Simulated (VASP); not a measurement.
TiO2, 9 atoms in the cell. It takes space group P3_121 (No. 152, trigonal). The conventional cell has a = 5.371 Å, b = 5.371 Å, c = 5.886 Å, α = 90.00°, β = 90.00°, γ = 120.00°. Ti (site symmetry 2) has 4 O at 1.82 Å within 2.4 Å. Within 2.4 Å of O (site symmetry 1) lie 2 Ti at 1.82 Å. 

- Program: VASP 6.6.1
- Task: single point
- Functional: revPBE
- Dispersion: D3(BJ)
- Potentials or basis: VASP PAW PBE potentials, release 64 (Ti_sv, O)
- Cutoff: 600 eV
- k mesh: 6 × 6 × 5
- Occupations: fermi-dirac, width 0.05 eV
- Spin: no spin polarisation
- Dipole correction: no
- Further INCAR settings: ALGO = Normal; EDIFF = 1e-06; NBANDS = 46

Potentials or basis: VASP PAW PBE potentials, release 64 (Ti_sv, O).

Run with:

```bash
$ cat potpaw_PBE.64/Ti_sv/POTCAR potpaw_PBE.64/O/POTCAR > POTCAR
$ mpirun -np 1 vasp_std > vasp.out
```

Hardware: 1 thread of AMD EPYC 9755 128-Core Processor, with other jobs on the host.

Question: Estimate the wall time of this run.

Answer: Wall time 9.9 min on 1 thread of AMD EPYC 9755 128-Core Processor, with other jobs on the host, peak memory 0.36 GiB. Counts: scf iterations 16, k points 27.
